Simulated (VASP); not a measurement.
# MgSe (F-43m) in VASP: further runs

The runs below take MgSe through density of states, electric field gradients, with PBEsol, PBE.

Everything below comes from runs of VASP 6.6.1. Logs are shortened: lines on timing, memory, paths and dates and some standing lists are left out, and cuts for length are marked.

## Step 1: The cell of the first run

It takes space group F-43m (No. 216, cubic). Conventional cell: a = 5.438 Å, b = 5.438 Å, c = 5.438 Å, α = 90.00°, β = 90.00°, γ = 90.00°. Within 3.1 Å of Mg (site symmetry -43m) lie 4 Se at 2.35 Å. Within 3.1 Å of Se (site symmetry -43m) lie 4 Mg at 2.35 Å.

## Step 2: Density of states, PBEsol

POSCAR

```
MgSe
1.0
    0.0000000000      2.7188590533      2.7188590533
    2.7188590533      0.0000000000      2.7188590533
    2.7188590533      2.7188590533      0.0000000000
Mg Se
1 1
Direct
    0.0000000000      0.0000000000      0.0000000000
    0.2500000000      0.2500000000      0.2500000000
```

INCAR.step1

```
PREC = Accurate
ENCUT = 520
EDIFF = 1E-6
ISMEAR = 1
SIGMA = 0.22
LREAL = F
LASPH = T
NELM = 120
ALGO = Normal
ISIF = 2
LWAVE = F
LCHARG = T
GGA = PS
NBANDS = 11
ISYM = 0
GGA_COMPAT = F
NEDOS = 2001
LORBIT = 11
```

KPOINTS.step1

```
regular mesh
0
Gamma
  3 1 2
```

INCAR.step2

```
PREC = Accurate
ENCUT = 520
EDIFF = 1E-6
ISMEAR = 0
SIGMA = 0.22
LREAL = F
LASPH = T
NELM = 120
ALGO = Normal
ISIF = 2
LWAVE = F
LCHARG = F
GGA = PS
LORBIT = 10
NBANDS = 11
NEDOS = 2001
ICHARG = 11
ISYM = 0
GGA_COMPAT = F
```

KPOINTS.step2

```
regular mesh
0
Gamma
  5 1 3
```

Potentials or basis: VASP PAW PBE potentials, release 64 (Mg, Se).

Launch:

```console
cat potpaw_PBE.64/Mg/POTCAR potpaw_PBE.64/Se/POTCAR > POTCAR
cp INCAR.step1 INCAR
cp KPOINTS.step1 KPOINTS
mpirun -np 1 vasp_std > vasp.out
cp INCAR.step2 INCAR
cp KPOINTS.step2 KPOINTS
mpirun -np 1 vasp_std > vasp.out
```

OUTCAR:

```text
PREC = Accurate
   ENCUT = 520
   EDIFF = 1E-6
   ISMEAR = 0
   LREAL = F
   LASPH = T
   NELM = 120
   ISIF = 2
   GGA = PS
   LORBIT = 10
   ICHARG = 11
   ISYM = 0

 ion  position               nearest neighbor table
   1  0.000  0.000  0.000-   2 2.35   2 2.35   2 2.35   2 2.35
   2  0.250  0.250  0.250-   1 2.35   1 2.35   1 2.35   1 2.35

IMPORTANT INFORMATION: All symmetrisations will be switched off!
NOSYMM: (Re-)initialisation of all symmetry stuff for point group C_1.

----------------------------------------------------------------------------------------

                                     Primitive cell

  volume of cell :      40.1967

  direct lattice vectors                    reciprocal lattice vectors
     0.000000000  2.718859053  2.718859053    -0.183900669  0.183900669  0.183900669
     2.718859053  0.000000000  2.718859053     0.183900669 -0.183900669  0.183900669
     2.718859053  2.718859053  0.000000000     0.183900669  0.183900669 -0.183900669

  length of vectors
     3.845047347  3.845047347  3.845047347     0.318525303  0.318525303  0.318525303

  position of ions in fractional coordinates (direct lattice)
     0.000000000  0.000000000  0.000000000
     0.250000000  0.250000000  0.250000000

  ion indices of the primitive-cell ions
   primitive index   ion index
                 1           1
                 2           2

----------------------------------------------------------------------------------------

 KPOINTS: regular mesh

Automatic generation of k-mesh.
 Grid dimensions read from file:
 generate k-points for:    5    1    3

 Generating k-lattice:

  Cartesian coordinates                     Fractional coordinates (reciprocal lattice)
    -0.036780134  0.036780134  0.036780134     0.200000000  0.000000000  0.000000000
     0.183900669 -0.183900669  0.183900669     0.000000000  1.000000000  0.000000000
     0.061300223  0.061300223 -0.061300223     0.000000000  0.000000000  0.333333333

  Length of vectors
     0.063705061  0.318525303  0.106175101

  Shift w.r.t. Gamma in fractional coordinates (k-lattice)
     0.000000000  0.000000000  0.000000000

 -----------------------------------------------------------------------------
|                                                                             |
|           W    W    AA    RRRRR   N    N  II  N    N   GGGG   !!!           |
|           W    W   A  A   R    R  NN   N  II  NN   N  G    G  !!!           |
|           W    W  A    A  R    R  N N  N  II  N N  N  G       !!!           |
|           W WW W  AAAAAA  RRRRR   N  N N  II  N  N N  G  GGG   !            |
[... 66 lines left out ...]
   IALGO  =     38    algorithm
   IMIX   =      4    mixing-type and parameters
     AMIX     =   0.40;   BMIX     =  1.00
     AMIX_MAG =   1.60;   BMIX_MAG =  1.00
  volume/ion in A,a.u.               =      20.10       135.63
  Fermi-wavevector in a.u.,A,eV,Ry     =   0.955817  1.806232 12.430097  0.913586
  Thomas-Fermi vector in A             =   2.084689
   LORBIT       =     10    0 simple, 1 ext, 2 COOP (PROOUT), +10 PAW based schemes
   GGA     = PS    functional components
   LHFCALC =     F    Hartree Fock is set to
   AEXX    =    0.0000 exact exchange contribution
   IVDW    =     0    specifies the selected vdW correction
   LEPSILON=     F    determine dielectric tensor
   LRPA    =     F    only Hartree local field effects (RPA)
 non-spin polarized calculation
 Gauss-broadening in eV      SIGMA  =   0.22
  energy-cutoff  :      520.00
  volume of cell :       40.20
 maximum number of plane-waves:      1095
 NGX is ok and might be reduce to    30

 number of electron       8.0000001 magnetization

 Free energy of the ion-electron system (eV)
  ---------------------------------------------------
  ext. energy  EPLUGINS =         0.00000000
  ---------------------------------------------------
  free energy    TOTEN  =        -5.62928104 eV

  energy without entropy =       -5.62928104  energy(sigma->0) =       -5.62928104

 E-fermi :   3.7466     XC(G=0):  -9.2611

 val. band max:        2.7699842922   @ k =   0.0000   0.0000   0.0000
 cond. band min:       6.2448666727   @ k =   0.4000   0.0000   0.3333
 fundamental gap:      3.4748823804
 Fermi energy:         3.7466480980

 k-point     1 :       0.0000    0.0000    0.0000
  band No.  band energies     occupation
      1      -9.8940      2.00000
      2       2.7481      2.00000
      3       2.7656      2.00000
      4       2.7700      2.00000
      5       6.4282      0.00000
      6      10.2480      0.00000
      7      10.2498      0.00000
      8      10.3979      0.00000
      9      13.4371      0.00000
     10      13.5432      0.00000
     11      15.8667      0.00000
[... 85 lines left out ...]
 k-point     8 :      -0.2000    0.0000    0.3333
  band No.  band energies     occupation
      1      -8.7832      2.00000
      2      -1.0665      2.00000
      3       0.7735      2.00000
      4       2.1497      2.00000
      5       8.3785      0.00000
      6       9.6356      0.00000
      7      10.7465      0.00000
      8      11.9923      0.00000
      9      13.3419      0.00000
     10      15.5971      0.00000
     11      16.8293      0.00000

------------------------ aborting loop because EDIFF is reached ----------------------------------------

  FORCE on cell =-STRESS in cart. coord.  units (eV):
  Direction    XX          YY          ZZ          XY          YZ          ZX
  --------------------------------------------------------------------------------------
  -------------------------------------------------------------------------------------
  Total        7.3828665      4.9840282      7.3828342      0.0385058     -0.0385113      2.1509002
  in kB      294.2696818    198.6556836    294.2683929      1.5347826     -1.5349997     85.7315686
  external PRESSURE =     262.3979194 kB  Pullay stress =       0.0000000 kB

 VOLUME and BASIS-vectors are now :
 -----------------------------------------------------------------------------
  energy-cutoff  :      520.00
  volume of cell :       40.20
      direct lattice vectors                 reciprocal lattice vectors
     0.000000000  2.718859053  2.718859053    -0.183900669  0.183900669  0.183900669
     2.718859053  0.000000000  2.718859053     0.183900669 -0.183900669  0.183900669
     2.718859053  2.718859053  0.000000000     0.183900669  0.183900669 -0.183900669

 POSITION                                       TOTAL-FORCE (eV/Angst)
 -----------------------------------------------------------------------------------
      0.00000      0.00000      0.00000        -0.030375      0.502108      0.030383
      1.35943      1.35943      1.35943         0.030375     -0.502108     -0.030383
 -----------------------------------------------------------------------------------
    total drift:                               -0.002010      0.005706      0.002002

  FREE ENERGIE OF THE ION-ELECTRON SYSTEM (eV)
  ---------------------------------------------------
  free  energy   TOTEN  =        -5.6292810434 eV

  energy  without entropy=       -5.6292810434  energy(sigma->0) =       -5.62928104

 total charge

# of ion       s       p       d       tot
------------------------------------------
    1        0.180   0.202   0.081   0.463
    2        1.395   2.777   0.011   4.182
--------------------------------------------------
tot          1.575   2.979   0.092   4.645
```

OUTCAR.step1:

```text
PREC = Accurate
   ENCUT = 520
   EDIFF = 1E-6
   ISMEAR = 1
   LREAL = F
   LASPH = T
[... 244 lines left out ...]
    total drift:                               -0.000014      0.000021      0.000010

  FREE ENERGIE OF THE ION-ELECTRON SYSTEM (eV)
  ---------------------------------------------------
  free  energy   TOTEN  =        -5.2438812194 eV

  energy  without entropy=       -5.2507755243  energy(sigma->0) =       -5.24617932

 total charge

# of ion       s       p       d       tot
------------------------------------------
    1        0.169   0.199   0.085   0.454
    2        1.376   2.840   0.009   4.226
--------------------------------------------------
tot          1.546   3.039   0.094   4.680
```

OSZICAR.step1:

```text
N       E                     dE             d eps       ncg     rms          rms(c)
DAV:   1     0.325862409802E+02    0.32586E+02   -0.36996E+03    88   0.592E+02
DAV:   2    -0.428944516976E+01   -0.36876E+02   -0.35851E+02   108   0.112E+02
DAV:   3    -0.587531628365E+01   -0.15859E+01   -0.15860E+01   106   0.241E+01
DAV:   4    -0.588280604721E+01   -0.74898E-02   -0.74893E-02    91   0.203E+00
DAV:   5    -0.588285665983E+01   -0.50613E-04   -0.50612E-04   114   0.165E-01    0.409E+00
DAV:   6    -0.532247033830E+01    0.56039E+00   -0.86309E-01    94   0.369E+00    0.262E+00
DAV:   7    -0.523322401071E+01    0.89246E-01   -0.49654E-01   100   0.292E+00    0.151E+00
DAV:   8    -0.524402010024E+01   -0.10796E-01   -0.21533E-02   100   0.875E-01    0.365E-01
DAV:   9    -0.524375522602E+01    0.26487E-03   -0.72126E-04   100   0.143E-01    0.156E-01
DAV:  10    -0.524387934436E+01   -0.12412E-03   -0.23940E-04   100   0.846E-02    0.300E-02
DAV:  11    -0.524388041742E+01   -0.10731E-05   -0.17088E-05   103   0.186E-02    0.689E-03
DAV:  12    -0.524388121938E+01   -0.80196E-06   -0.12723E-06   100   0.673E-03
   1 F= -.52438812E+01 E0= -.52461793E+01  d E =0.689430E-02
```

Wall time 20 s (1 thread of Intel Xeon 8259CL, shared host); peak memory 0.16 GiB.

What came out:

| Property | Result |
| --- | --- |
| Valence electrons inside the program's atomic spheres | Mg 0.46; Se 4.18 |

Levels at points of the mesh, in eV from the valence-band top:
```csv
k point,band 1,band 2,band 3,band 4,band 5,band 6,band 7,band 8,band 9
"(0.00, 0.00, 0.00)",-12.66,-0.02,0.00,0.00,3.66,7.48,7.48,7.63,10.67
```

Caveat: the k points lie up to 2.00 Å⁻¹ apart; the PAW data sets were made with another functional, which shifts forces and pressure a little.

## Step 3: Electric field gradients, PBE

This run uses another cell than the first one, of 26.17 Å³/atom, 1.302 times its volume.

INCAR

```
SYSTEM = MgSe
PREC = Accurate ; ENCUT = 520
EDIFF = 1E-8 ; ISMEAR = 0
SIGMA = 0.1 ; LREAL = .FALSE.
LASPH = .TRUE. ; NELM = 120
ALGO = Normal ; ISIF = 2
LWAVE = .FALSE. ; LCHARG = .FALSE.
GGA = PE ; LEFG = .TRUE.
NBANDS = 11 ; GGA_COMPAT = .FALSE.
```

KPOINTS

```
Automatic mesh
0
G
  4 4 4
  0 0 0
```

POSCAR

```
MgSe
1.0
    0.0000000000      2.9689276942      2.9689276942
    2.9689276942      0.0000000000      2.9689276942
    2.9689276942      2.9689276942      0.0000000000
Mg Se
1 1
Direct
    0.0000000000      0.0000000000      0.0000000000
    0.2500000000      0.2500000000      0.2500000000
```

Potentials or basis: VASP PAW PBE potentials, release 64 (Mg, Se).

Launch:

```console
cat potpaw_PBE.64/Mg/POTCAR potpaw_PBE.64/Se/POTCAR > POTCAR
mpirun -np 1 vasp_std > vasp.out
```

OUTCAR:

```text
SYSTEM = MgSe
   PREC = Accurate
   ENCUT = 520
   EDIFF = 1E-8
   ISMEAR = 0
   LREAL = .FALSE.
   LASPH = .TRUE.
   NELM = 120
   ISIF = 2
   GGA = PE

 ion  position               nearest neighbor table
   1  0.000  0.000  0.000-   2 2.57   2 2.57   2 2.57   2 2.57
   2  0.250  0.250  0.250-   1 2.57   1 2.57   1 2.57   1 2.57

  LATTYP: Found a face centered cubic cell.
 ALAT       =     5.9378553884

  Lattice vectors:

 A1 = (   0.0000000000,   2.9689276942,   2.9689276942)
[... 306 lines left out ...]
  ---------------------------------------------------
  free  energy   TOTEN  =        -7.4922377988 eV

  energy  without entropy=       -7.4922377988  energy(sigma->0) =       -7.49223780

 Electric field gradients (V/A^2)
---------------------------------------------------------------------
 ion       V_xx      V_yy      V_zz      V_xy      V_xz      V_yz
---------------------------------------------------------------------
   1      -0.000     0.000     0.000    -0.000    -0.000    -0.000
   2       0.000    -0.000     0.000    -0.000    -0.000    -0.000
---------------------------------------------------------------------

 Electric field gradients after diagonalization (V/A^2)
 (convention: |V_zz| > |V_xx| > |V_yy|)
----------------------------------------------------------------------
 ion       V_xx      V_yy      V_zz     asymmetry (V_yy - V_xx)/ V_zz
----------------------------------------------------------------------
   1       0.000     0.000    -0.000       0.000
   2       0.000     0.000    -0.001       0.000
----------------------------------------------------------------------

           NMR quadrupolar parameters

 Cq : quadrupolar parameter    Cq=e*Q*V_zz/h
 eta: asymmetry parameters     (V_yy - V_xx)/ V_zz
 Q  : nuclear electric quadrupole moment in mb (millibarn)
----------------------------------------------------------------------
 ion       Cq(MHz)       eta       Q (mb)
----------------------------------------------------------------------
   1      -0.000       0.000       1.000
   2      -0.000       0.000       1.000
----------------------------------------------------------------------
```

OSZICAR:

```text
N       E                     dE             d eps       ncg     rms          rms(c)
DAV:   1     0.280978188911E+02    0.28098E+02   -0.34345E+03   176   0.586E+02
DAV:   2    -0.555042636137E+01   -0.33648E+02   -0.32777E+02   219   0.950E+01
DAV:   3    -0.783533446115E+01   -0.22849E+01   -0.22819E+01   209   0.269E+01
DAV:   4    -0.785207195243E+01   -0.16737E-01   -0.16736E-01   217   0.286E+00
DAV:   5    -0.785219420042E+01   -0.12225E-03   -0.12225E-03   200   0.241E-01    0.301E+00
DAV:   6    -0.752274486469E+01    0.32945E+00   -0.66859E-01   188   0.294E+00    0.183E+00
DAV:   7    -0.748654868022E+01    0.36196E-01   -0.26254E-01   206   0.198E+00    0.103E+00
DAV:   8    -0.749234338256E+01   -0.57947E-02   -0.14467E-02   191   0.640E-01    0.375E-01
DAV:   9    -0.749210741678E+01    0.23597E-03   -0.50274E-04   209   0.110E-01    0.195E-01
DAV:  10    -0.749222670413E+01   -0.11929E-03   -0.50901E-04   188   0.965E-02    0.306E-02
DAV:  11    -0.749223608391E+01   -0.93798E-05   -0.57254E-05   212   0.299E-02    0.285E-02
DAV:  12    -0.749223775846E+01   -0.16746E-05   -0.84161E-06   203   0.124E-02    0.264E-03
DAV:  13    -0.749223780304E+01   -0.44575E-07   -0.14184E-07   231   0.200E-03    0.194E-03
DAV:  14    -0.749223779253E+01    0.10503E-07   -0.71492E-08   200   0.113E-03    0.111E-04
DAV:  15    -0.749223779879E+01   -0.62589E-08   -0.47563E-09   133   0.316E-04
   1 F= -.74922378E+01 E0= -.74922378E+01  d E =-.216255E-11
```

Run time: 14 s. Hardware: 1 thread of Intel Xeon 8259CL, shared host; peak memory 0.17 GiB.

Results:

| Item | Value |
| --- | --- |
| Free energy | -7.4922 eV |
| Pressure | 1.4 GPa |
| Band gap on the k mesh | 2.65 eV, direct |

Caveat: the k points lie up to 0.46 Å⁻¹ apart; without QUAD_EFG the Cq values of the log hold for a quadrupole moment of 1 mb, not for the nuclei. Expect the measured gap to be larger: semilocal functionals such as PBE lack the derivative discontinuity.
